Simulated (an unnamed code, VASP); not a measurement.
## MgO: VASP beside the unnamed code

The input INCAR:

```
SYSTEM = MgO
PREC = Accurate
ENCUT = 600
EDIFF = 1E-7
ISMEAR = 0
SIGMA = 0.02
LREAL = .False.
LASPH = .True.
NELM = 60
ALGO = Normal
ISIF = 3
LWAVE = .False.
LCHARG = .False.
GGA = PS
IBRION = 2
NSW = 65
EDIFFG = -0.01
```

The input KPOINTS:

```
Automatic mesh
0
Gamma
  12 12 2
  0 0 0
```

Contents of POSCAR:

```
MgO
1.0
    2.9799354756      0.0000000000      0.0000000000
   -1.4899677378      2.5806998235      0.0000000000
    0.0000000000      0.0000000000     17.0317490926
Mg O
7 7
Direct
    0.0000000000      0.0000000000      0.0000000000
    0.3333333333      0.6666666667      0.1428571429
    0.0000000000      0.0000000000      0.2857142857
    0.3333333333      0.6666666667      0.4285714286
    0.6666666667      0.3333333333      0.5714285714
    0.3333333333      0.6666666667      0.7142857143
    0.6666666667      0.3333333333      0.8571428571
    0.6666666667      0.3333333333      0.0714285714
    0.6666666667      0.3333333333      0.2142857143
    0.6666666667      0.3333333333      0.3571428571
    0.0000000000      0.0000000000      0.5000000000
    0.0000000000      0.0000000000      0.6428571429
    0.0000000000      0.0000000000      0.7857142857
    0.3333333333      0.6666666667      0.9285714286
```

Input for the unnamed code:

```yaml
crystal:
  lattice:
    - [2.9799354756, 0.0, 0.0]
    - [-1.4899677378, 2.5806998235, 0.0]
    - [0.0, 0.0, 17.0317490926]
  atoms:
    - { symbol: Mg, position: [0.0, 0.0, 0.0] }
    - { symbol: O, position: [0.6666666667, 0.3333333333, 0.0714285714] }
    - { symbol: Mg, position: [0.3333333333, 0.6666666667, 0.1428571429] }
    - { symbol: O, position: [0.6666666667, 0.3333333333, 0.2142857143] }
    - { symbol: Mg, position: [0.0, 0.0, 0.2857142857] }
    - { symbol: O, position: [0.6666666667, 0.3333333333, 0.3571428571] }
    - { symbol: Mg, position: [0.3333333333, 0.6666666667, 0.4285714286] }
    - { symbol: O, position: [0.0, 0.0, 0.5] }
    - { symbol: Mg, position: [0.6666666667, 0.3333333333, 0.5714285714] }
    - { symbol: O, position: [0.0, 0.0, 0.6428571429] }
    - { symbol: Mg, position: [0.3333333333, 0.6666666667, 0.7142857143] }
    - { symbol: O, position: [0.0, 0.0, 0.7857142857] }
    - { symbol: Mg, position: [0.6666666667, 0.3333333333, 0.8571428571] }
    - { symbol: O, position: [0.3333333333, 0.6666666667, 0.9285714286] }
basis:
  ecutwfc: 420
kpoints:
  mp_grid: { grid: [12, 12, 2] }
hamiltonian:
  xc: pbesol
scf:
  occupations: { method: gaussian, width: 0.02 }
output:
  forces: true
  stress: true
  eigenvalues: true
  populations: true
relax:
  adjacent_minimum: "off"
  f_tol: 0.01
  max_steps: 45
  cell: { stress_tol: 0.05 }
```

Alike in both runs: task relaxation of cell and atoms; functional PBEsol; k mesh 12 × 12 × 2; occupations gaussian, width 0.02 eV; no spin polarisation.

|  | VASP | unnamed code |
| --- | --- | --- |
| version | VASP 6.6.1 | unnamed code |
| potentials or method | VASP PAW PBE potentials, release 64 (Mg, O) | scalar-relativistic, plane waves, PAW |
| plane-wave cutoff (eV) | 600 | 420 |
| valence electrons in the cell | 56 | 112 |

The unnamed code gave:

```
gap on the k mesh at the Fermi level, each at its own relaxed structure (eV) : 3.63
relaxed volume (Å³/atom)                                                     : 9.53
```

Question: What did VASP give for the same quantities?

Answer: gap on the k mesh at the Fermi level, each at its own relaxed structure (eV): 3.67; relaxed volume (Å³/atom): 9.49.

VASP's potentials were made for PBE, not for PBEsol. VASP's potentials hold 56 valence electrons a cell and the unnamed code's 112, so a difference there can come from the potentials and not from the codes.

Cost of the runs:

|  | VASP | unnamed code |
| --- | --- | --- |
| wall time | not given | 5.3 min |
| run on | 1 core | 1 thread |
| processor | AMD EPYC 9R45 (Zen 5) | AMD EPYC (Zen 3) |
| launch command | `mpirun -np 1 vasp_std > vasp.out` | `dft run input.yaml --threads 1 --pin off --max-ram 2560MiB --backend cpu --events-out ev --progress --plain --runs-dir out` |

Each time is that of a single run on a host shared with other jobs, which can slow it. The unnamed code's time covers its whole relaxation, of 8 steps. The unnamed code was a development build. These times show the scale of the cost.
